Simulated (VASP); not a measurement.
# HF (P4/nmm) in VASP: relaxation of cell and atoms with PBE

Aim: the relaxation of cell and atoms of HF with PBE.

Everything below comes from runs of VASP 6.6.1. Logs are shortened: lines on timing, memory, paths and dates and some standing lists are left out, and cuts for length are marked.

## (1) The cell of the first run

It takes space group P4/nmm (No. 129, tetragonal). The conventional cell has a = 3.148 Å, b = 3.148 Å, c = 3.978 Å, α = 90.00°, β = 90.00°, γ = 90.00°. Within 2.4 Å of H (site symmetry 4mm) lie 4 F at 1.83 Å. Within 2.4 Å of F (site symmetry -4m2) lie 4 H at 1.83 Å and 4 F at 2.23 Å.

## (2) Relaxation of cell and atoms, PBE

INCAR

```
SYSTEM = HF
  PREC = Accurate
  ENCUT = 600
  EDIFF = 1E-7
  ISMEAR = 0
  SIGMA = 0.1
  LREAL = .False.
  LASPH = .True.
  NELM = 100
  ALGO = Normal
  ISIF = 3
  LWAVE = .False.
  LCHARG = .False.
  GGA = PE
  IBRION = 2
  NSW = 90
  EDIFFG = -0.04
```

KPOINTS

```
regular mesh
0
Gamma
  6 6 4
  0 0 0
```

POSCAR

```
HF
1.0
    3.1483949697      0.0000000000      0.0000000000
    0.0000000000      3.1483949697      0.0000000000
    0.0000000000      0.0000000000      3.9782708177
H F
2 2
Direct
    0.0000000000      0.5000000000      0.2351000000
    0.5000000000      0.0000000000      0.7649000000
    0.0000000000      0.0000000000      0.0000000000
    0.5000000000      0.5000000000      0.0000000000
```

Potentials or basis: VASP PAW PBE potentials, release 64 (H, F).

The run is started by

```console
$ cat potpaw_PBE.64/H/POTCAR potpaw_PBE.64/F/POTCAR > POTCAR
$ mpirun -np 1 vasp_std > vasp.out
```

OUTCAR:

```text
SYSTEM = HF
   PREC = Accurate
   ENCUT = 600
   EDIFF = 1E-7
   ISMEAR = 0
   LREAL = .False.
   LASPH = .True.
   NELM = 100
   ISIF = 3
   GGA = PE
   IBRION = 2
   NSW = 90
   EDIFFG = -0.04

 ion  position               nearest neighbor table
   1  0.000  0.500  0.235-
   2  0.500  0.000  0.765-
   3  0.000  0.000  0.000-
   4  0.500  0.500  0.000-

  LATTYP: Found a simple tetragonal cell.
 ALAT       =     3.1483949697
 C/A-ratio  =     1.2635869565

  Lattice vectors:

 A1 = (   3.1483949697,   0.0000000000,   0.0000000000)
 A2 = (   0.0000000000,   3.1483949697,   0.0000000000)
 A3 = (   0.0000000000,   0.0000000000,   3.9782708177)

Analysis of symmetry for initial positions (statically):
=====================================================================
 Subroutine PRICEL returns:
 Original cell was already a primitive cell.

 Routine SETGRP: Setting up the symmetry group for a
 simple tetragonal supercell.

 Subroutine GETGRP returns: Found 16 space group operations
 (whereof  8 operations were pure point group operations)
 out of a pool of 16 trial point group operations.

The static configuration has the point symmetry D_2d.
 The point group associated with its full space group is D_4h.

Analysis of symmetry for dynamics (positions and initial velocities):
=====================================================================
 Subroutine PRICEL returns:
 Original cell was already a primitive cell.

 Routine SETGRP: Setting up the symmetry group for a
 simple tetragonal supercell.

 Subroutine GETGRP returns: Found 16 space group operations
 (whereof  8 operations were pure point group operations)
 out of a pool of 16 trial point group operations.

The dynamic configuration has the point symmetry D_2d.
 The point group associated with its full space group is D_4h.

 Subroutine INISYM returns: Found 16 space group operations
 (whereof  8 operations are pure point group operations),
 and found     1 'primitive' translations

----------------------------------------------------------------------------------------

                                     Primitive cell

  volume of cell :      39.4342
[... 116 lines left out ...]
  Thomas-Fermi vector in A             =   2.347465
   LORBIT       =      0    0 simple, 1 ext, 2 COOP (PROOUT), +10 PAW based schemes
   GGA     = PE    functional components
   LHFCALC =     F    Hartree Fock is set to
   AEXX    =    0.0000 exact exchange contribution
   IVDW    =     0    specifies the selected vdW correction
   LEPSILON=     F    determine dielectric tensor
   LRPA    =     F    only Hartree local field effects (RPA)
 conjugate gradient relaxation of ions
 non-spin polarized calculation
 Gauss-broadening in eV      SIGMA  =   0.10
  energy-cutoff  :      600.00
  volume of cell :       39.43
 maximum number of plane-waves:      1328
 NGX is ok and might be reduce to    28
   NGX = 13   NGY = 13   NGZ = 15

--------------------------------------- Ionic step        1  -------------------------------------------

 number of electron      15.9999993 magnetization

 Free energy of the ion-electron system (eV)
  ---------------------------------------------------
  ext. energy  EPLUGINS =         0.00000000
  ---------------------------------------------------
  free energy    TOTEN  =        -9.28653927 eV

  energy without entropy =       -9.28401755  energy(sigma->0) =       -9.28527841

------------------------ aborting loop because EDIFF is reached ----------------------------------------

  FORCE on cell =-STRESS in cart. coord.  units (eV):
  Direction    XX          YY          ZZ          XY          YZ          ZX
  --------------------------------------------------------------------------------------
  -------------------------------------------------------------------------------------
  Total        1.3761274      1.3761274     -6.7294867      0.0000000      0.0000000      0.0000000
  in kB       55.9108977     55.9108977   -273.4133760      0.0000000      0.0000000      0.0000000
  external PRESSURE =     -53.8638602 kB  Pullay stress =       0.0000000 kB
[... 95 lines left out ...]
  FREE ENERGIE OF THE ION-ELECTRON SYSTEM (eV)
  ---------------------------------------------------
  free  energy   TOTEN  =       -11.9442605683 eV

  energy  without entropy=      -11.9442605683  energy(sigma->0) =      -11.94426057

[... ionic steps 4 to 13 ...]

--------------------------------------- Ionic step       14  -------------------------------------------

 number of electron      15.9999999 magnetization

------------------------ aborting loop because EDIFF is reached ----------------------------------------
[... 71 lines left out ...]
--------------------------------------- Ionic step       16  -------------------------------------------

 number of electron      15.9999999 magnetization

 Free energy of the ion-electron system (eV)
  ---------------------------------------------------
  ext. energy  EPLUGINS =         0.00000000
  ---------------------------------------------------
  free energy    TOTEN  =       -12.46235116 eV

  energy without entropy =      -12.46235116  energy(sigma->0) =      -12.46235116

 E-fermi :  -2.3093     XC(G=0):  -8.3477

 val. band max:       -2.7584465568   @ k =   0.5000   0.5000   0.5000
 cond. band min:       0.1783006328   @ k =   0.0000   0.0000   0.0000
 fundamental gap:      2.9367471896
 Fermi energy:        -2.3093398148

 k-point     1 :       0.0000    0.0000    0.0000
  band No.  band energies     occupation
      1     -25.6149      2.00000
      2     -22.6398      2.00000
      3      -7.1534      2.00000
      4      -7.1534      2.00000
      5      -5.6550      2.00000
      6      -3.5876      2.00000
      7      -3.3778      2.00000
      8      -3.3778      2.00000
      9       0.1783      0.00000
     10       0.6171      0.00000
     11       7.4058      0.00000
     12      15.5413      0.00000
[... 331 lines left out ...]
 k-point    24 :       0.5000    0.0000    0.5000
  band No.  band energies     occupation
      1     -24.1025      2.00000
      2     -24.1025      2.00000
      3      -7.3965      2.00000
      4      -7.3965      2.00000
      5      -5.4127      2.00000
      6      -5.4127      2.00000
      7      -4.9847      2.00000
      8      -4.9847      2.00000
      9       5.0425      0.00000
     10       5.0425      0.00000
     11       8.9657      0.00000
     12       8.9657      0.00000

 [... further k-points ...]
[... 5 lines left out ...]
  --------------------------------------------------------------------------------------
  -------------------------------------------------------------------------------------
  Total        0.1324870      0.1324870     -0.0031755      0.0000000      0.0000000      0.0000000
  in kB        6.1963766      6.1963766     -0.1485174      0.0000000      0.0000000      0.0000000
  external PRESSURE =       4.0814120 kB  Pullay stress =       0.0000000 kB
[... 19 lines left out ...]
  FREE ENERGIE OF THE ION-ELECTRON SYSTEM (eV)
  ---------------------------------------------------
  free  energy   TOTEN  =       -12.4623511627 eV

  energy  without entropy=      -12.4623511627  energy(sigma->0) =      -12.46235116

 reached required accuracy - stopping structural energy minimisation
```

Wall time 1.9 min (1 thread of Intel Xeon Platinum 8488C (Sapphire Rapids), shared host); peak memory 0.16 GiB.

What came out:

- Free energy: -12.4624 eV
- Relaxed volume: 8.56 Å³/atom
- Relaxed cell: a = 3.120 Å, b = 3.120 Å, c = 3.519 Å, α = 90.00°, β = 90.00°, γ = 90.00°
- Space group after relaxing (to 0.05 Å): P4/mmm (No. 123)
- Energy gained by relaxing: 794.0 meV/atom
- Ionic steps: 16
- Pressure after relaxing: 0.4 GPa
- Band gap on the k mesh: 2.94 eV, indirect (least direct gap 3.56 eV)

Forces on the atoms (eV/Å):
```
H    0.000  0.000  0.002
H    0.000  0.000 -0.002
F    0.000  0.000  0.000
F    0.000  0.000  0.000
```

Stress tensor (GPa, compression positive):
```
 0.62  0.00  0.00
 0.00  0.62  0.00
 0.00  0.00 -0.01
```

The path:
```tsv
step	energy change (eV)	largest force (eV/Å)	pressure (GPa)	volume (Å³)
1	0.0000	3.3036	-5.39	39.43
2	-1.3956	2.6772	-8.04	37.45
3	-2.6577	0.7077	-12.63	31.83
4	-3.0316	0.3501	3.71	27.20
5	-3.0316	0.3502	3.71	27.20
6	-3.0707	0.2637	2.94	27.76
7	-3.1386	0.0230	0.82	29.45
8	-3.1461	0.0919	-0.14	30.28
9	-3.1532	0.0897	2.04	30.39
10	-3.1532	0.0897	2.12	30.39
11	-3.1590	0.0810	1.71	30.86
12	-3.1705	0.0536	0.62	32.29
13	-3.1742	0.0073	-1.10	35.18
14	-3.1754	0.0108	-0.66	34.31
15	-3.1754	0.0149	-0.53	34.10
16	-3.1758	0.0024	0.41	34.26
```

Final structure:
```
H F
1.0
     3.11992    0.00000    0.00000
     0.00000    3.11992    0.00000
     0.00000    0.00000    3.51933
H F
2 2
Direct
  0.00000 0.50000 0.99970
  0.50000 0.00000 0.00030
  0.00000 0.00000 0.00000
  0.50000 0.50000 0.00000
```

A k mesh can miss the band edges. Expect the measured gap to be larger: semilocal functionals such as PBE lack the derivative discontinuity.
